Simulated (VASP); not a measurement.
## ZnSe: single point with PBEsol

ZnSe:

```
CELL_PARAMETERS angstrom
2.84476 2.84476 0.00000
-2.84476 2.84476 0.00000
0.00000 2.84476 2.78303
ATOMIC_POSITIONS crystal
Zn 0.00000 0.00000 0.00000
Se 0.75000 0.25000 0.50000
```

This cell differs from its parent crystal: film at in-plane strain +0.01.

```json
{
  "Program": "VASP 6.6.1",
  "Task": "single point",
  "Functional": "PBEsol",
  "Potentials or basis": "VASP PAW PBE potentials, release 64 (Zn, Se)",
  "Cutoff": "520 eV",
  "k mesh": "8 × 8 × 8",
  "Occupations": "gaussian, width 0.01 eV",
  "Spin": "non-collinear spin, zero start, spin-orbit coupling",
  "Starting moments": "[[0.0, 0.0, 0.0], [0.0, 0.0, 0.0]] μB"
}
```

* Pressure: -0.2 GPa
* Net moment: 0.00 μB per cell
* Valence electrons inside the program's atomic spheres: Zn 10.78; Se 3.89

Stress tensor (GPa, compression positive):
```
-0.44  0.00  0.00
 0.00 -0.44  0.00
 0.00  0.00  0.31
```

Moments on the atoms (μB; x, y, z):
```
Zn  0.00 0.00 0.00
Se  0.00 0.00 0.00
```

Run time: 7 min on 1 thread of Intel Xeon 8259CL, on a shared host, peak memory 0.39 GiB.

Caveat: the cell differs from its parent crystal (film at in-plane strain +0.01); the PAW data sets were made with another functional, which shifts forces and pressure a little.
